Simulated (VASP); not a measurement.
Wanted: the native input for a VASP 6.6.1 run.

```yaml
Task: single point
Functional: PBE
Potentials_or_basis: VASP PAW PBE potentials, release 64 (Cs_sv, Re)
Cutoff: 600 eV
k_mesh: 4 × 4 × 4
Occupations: gaussian, width 0.1 eV
Spin: no spin polarisation
Dipole_correction: no
Further_INCAR_settings: ALGO = Normal; EDIFF = 1e-06; NBANDS = 15
```

The structure of CsRe lies in POSCAR:

```
CsRe
1.0
    0.0000000000      4.4676533100      4.4676533100
    4.4676533100      0.0000000000      4.4676533100
    4.4676533100      4.4676533100      0.0000000000
Cs Re
1 1
Direct
    0.7500000000      0.7500000000      0.7500000000
    0.0000000000      0.0000000000      0.0000000000
```

These files were run (other wordings do the same):

INCAR

```
PREC     = Accurate       # precision mode
ENCUT    = 600            # plane-wave cutoff, eV
EDIFF    = 1E-6           # SCF threshold, eV
ISMEAR   = 0              # smearing method
SIGMA    = 0.1            # smearing width, eV
LREAL    = False          # projectors in reciprocal space
LASPH    = True           # aspherical terms in the spheres
NELM     = 120            # most SCF steps
ALGO     = Normal         # electronic algorithm
ISIF     = 2              # what is computed and relaxed
LWAVE    = False          # write WAVECAR
LCHARG   = True           # write CHGCAR
GGA      = PE             # functional
LELF     = True           # ELF
LVHAR    = True         
NBANDS   = 15             # bands
GGA_COMPAT= False
```

KPOINTS

```
Automatic mesh
0
Gamma
  4 4 4
```

Potentials or basis: VASP PAW PBE potentials, release 64 (Cs_sv, Re).

The run is started by

```console
$ cat potpaw_PBE.64/Cs_sv/POTCAR potpaw_PBE.64/Re/POTCAR > POTCAR
$ mpirun -np 1 vasp_std > vasp.out
```

It gave:

```yaml
Pressure: -0.6 GPa
Band_gap_on_the_k_mesh: zero (bands 8 and 9 overlap by 0.04 eV)
```

Caveat: spin-orbit coupling is left out, which moves the levels of the heavy elements.

It took 57 s on 1 thread of Intel Xeon 8481C, with other jobs on the host, peak memory 0.35 GiB.
